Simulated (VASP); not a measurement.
Here is a VASP 6.6.1 calculation.

POSCAR

```
SbAs
1.0
    4.9129172090      0.0000000000      0.0000000000
    0.0000000000      3.9448011990      0.0000000000
    0.0000000000      0.0000000000     28.6240584356
As Sb
2 2
Direct
    0.0484718665      0.0000000000      0.3737484909
    0.9515281335      0.0000000000      0.2900288013
    0.4159602574      0.5000000000      0.3799557959
    0.5840397426      0.5000000000      0.2838214963
```

INCAR.step1

```
SYSTEM = SbAs
PREC = Accurate
ENCUT = 440
ISMEAR = 0
SIGMA = 0.01
LREAL = .False.
LASPH = .True.
NELM = 120
LDIPOL = .True.
IDIPOL = 3
DIPOL = 0.5 0.5 0.332
NBANDS = 18
GGA = PE
ALGO = Normal
EDIFF = 1E-5
LWAVE = .True.
LCHARG = .False.
GGA_COMPAT = .False.
NELMDL = -8
```

The input INCAR.step2:

```
SYSTEM = SbAs
PREC = Accurate
ENCUT = 440
EDIFF = 1E-6
ISMEAR = 0
SIGMA = 0.01
LREAL = .False.
LASPH = .True.
NELM = 120
ALGO = Normal
ISIF = 2
LWAVE = .False.
LCHARG = .False.
LDIPOL = .True.
IDIPOL = 3
DIPOL = 0.5 0.5 0.332
METAGGA = R2SCAN
LMIXTAU = .True.
NBANDS = 18
ISTART = 1
GGA_COMPAT = .False.
```

The input KPOINTS:

```
Automatic mesh
0
Gamma
  6 6 1
  0 0 0
```

Potentials or basis: VASP PAW PBE potentials, release 64 (As, Sb).

Run with:

```console
$ cat potpaw_PBE.64/As/POTCAR potpaw_PBE.64/Sb/POTCAR > POTCAR
$ cp INCAR.step1 INCAR
$ mpirun -np 1 vasp_std > vasp.out
$ cp INCAR.step2 INCAR
$ mpirun -np 1 vasp_std > vasp.out
```

Q: Predict the band gap on the k mesh.

A: 0.87 eV (least direct gap 1.05 eV).

Q: What does it give for the largest force?

A: 0.064 eV/Å.

Forces in eV/Å, atoms in the order of the input:
```
As  -0.037  0.000  0.013
As   0.037  0.000 -0.013
Sb   0.040  0.000  0.050
Sb  -0.040  0.000 -0.050
```

Caveat: the PAW data sets were made with another functional, which shifts forces and pressure a little; spin-orbit coupling is left out, which moves the levels of the heavy elements.

Timing: the r2SCAN single point behind this (4 atoms in its input) needed 16 min of wall time on one MPI rank of Intel Xeon 8259CL. The host was shared, so the time is rough.
